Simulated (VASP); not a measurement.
Set up this calculation in VASP 6.6.1, as the native input.

```yaml
Task: single point
Functional: PBEsol
Potentials_or_basis: VASP PAW PBE potentials, release 64 (Co, Al)
Cutoff: 600 eV
k_mesh: 15 × 15 × 15
Occupations: fermi-dirac, width 0.05 eV
Spin: no spin polarisation
Dipole_correction: no
Further_INCAR_settings: ALGO = Normal; EDIFF = 1e-06; NBANDS = 13
```

The structure of AlCo (rocksalt type) lies in POSCAR:

```
AlCo
1.0
    0.0000000000      2.3181054603      2.3181054603
    2.3181054603      0.0000000000      2.3181054603
    2.3181054603      2.3181054603      0.0000000000
Co Al
1 1
Direct
    0.0000000000      0.0000000000      0.0000000000
    0.5000000000      0.5000000000      0.5000000000
```

One way to write it, as run:

INCAR

```
ALGO = Normal
EDIFF = 1E-6
ENCUT = 600
GGA = PS
GGA_COMPAT = F
ISIF = 2
ISMEAR = -1
LASPH = T
LCHARG = T
LELF = T
LREAL = F
LVHAR = T
LWAVE = F
NBANDS = 13
NELM = 120
PREC = Accurate
SIGMA = 0.05
```

KPOINTS

```
k-points
0
Gamma
  15 15 15
```

Potentials or basis: VASP PAW PBE potentials, release 64 (Co, Al).

Launch:

```console
$ cat potpaw_PBE.64/Co/POTCAR potpaw_PBE.64/Al/POTCAR > POTCAR
$ mpirun -np 1 vasp_std > vasp.out
```

It gave:

The pressure is 9.3 GPa and the band gap on the k mesh is zero (bands 6 and 7 overlap by 0.09 eV).

Caveat: the cell stands under pressure; the PAW data sets were made with another functional, which shifts forces and pressure a little; the run has no spin polarisation.

Run time: 54 s on 1 thread of Intel(R) Xeon(R) Processor (Emerald Rapids), on a shared host, peak memory 0.19 GiB.
